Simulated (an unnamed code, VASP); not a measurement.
**Two plane-wave programs on ZnO**

```
Zn O
1.0
     0.00000    2.13377    2.13377
     2.19629    0.00000    2.13377
     2.19629    2.13377    0.00000
Zn O
1 1
Direct
  0.00000 0.00000 0.00000
  0.50000 0.50000 0.50000
```

Change from the starting cell: uniaxial_x strain +2.9%.

Alike in both runs: task single point; functional r2SCAN; k mesh 10 × 10 × 10; no spin polarisation.

```csv
,VASP,unnamed code
version,VASP 6.6.1,unnamed code
potentials or method,"VASP PAW PBE potentials, release 64 (Zn, O)","plane waves, PAW"
plane-wave cutoff (eV),660,500
occupations,"gaussian, width 0.01 eV",fixed
valence electrons in the cell,18,18
```

The unnamed code gave:

* gap on the k mesh at the Fermi level (eV): 1.35
* pressure (GPa): -5.0
* traceless stress, the component that is largest in VASP (GPa): -1.45

Task: What did VASP give for the same quantities?

Result: gap on the k mesh at the Fermi level (eV): 1.33; pressure (GPa): -4.2; traceless stress, the component that is largest in VASP (GPa): -1.54.

VASP's potentials were made for PBE, not for r2SCAN.
